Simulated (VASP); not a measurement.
A run of VASP 6.6.1 is set up as follows.

The input POSCAR:

```
Si
1.0
    3.8106171527      0.0000000106      0.0003728458
   -1.9053085672      3.3000912636     -0.0003728458
    1.9056199010     -1.1002101628      3.1573977915
Si
2
Direct
   -0.0006569055      0.0006569055      0.0019694769
    0.7506569055      0.2493430945      0.7480305231
```

Contents of INCAR.step1:

```
SYSTEM = Si
  PREC = Accurate
  ENCUT = 550
  ISMEAR = 0
  SIGMA = 0.02
  LREAL = .False.
  LASPH = .True.
  NELM = 120
  NBANDS = 11
  GGA = PE
  ALGO = Normal
  EDIFF = 1E-5
  LWAVE = .True.
  LCHARG = .False.
  GGA_COMPAT = .False.
```

File INCAR.step2:

```
SYSTEM = Si
  PREC = Accurate
  ENCUT = 550
  EDIFF = 1E-6
  ISMEAR = 0
  SIGMA = 0.02
  LREAL = .False.
  LASPH = .True.
  NELM = 120
  ALGO = Normal
  ISIF = 2
  LWAVE = .False.
  LCHARG = .True.
  METAGGA = R2SCAN
  LMIXTAU = .True.
  LELF = .True.
  LVHAR = .True.
  NBANDS = 11
  ISTART = 1
  GGA_COMPAT = .False.
```

File KPOINTS:

```
regular mesh
0
Gamma
  9 9 8
  0 0 0
```

Potentials or basis: VASP PAW PBE potentials, release 64 (Si).

Run with:

```console
$ cat potpaw_PBE.64/Si/POTCAR > POTCAR
$ cp INCAR.step1 INCAR
$ mpirun -np 1 vasp_std > vasp.out
$ cp INCAR.step2 INCAR
$ mpirun -np 1 vasp_std > vasp.out
```

Q: What does it give for the band gap on the k mesh?

A: 0.71 eV (least direct gap 2.58 eV).

Q: Estimate the largest force.

A: 0.010 eV/Å.

Q: Estimate the pressure.

A: 1.4 GPa.

Stress tensor (GPa, compression positive):
```
 2.15  0.01  0.01
 0.01  2.16  0.00
 0.01  0.00 -0.25
```

Caveat: the PAW data sets were made with another functional, which shifts forces and pressure a little. A k mesh can miss the band edges.

The r2SCAN single point behind this (2 atoms in its input) took 4.9 min (wall time) on one MPI rank of Intel Xeon (Emerald Rapids). The host was shared with other jobs.
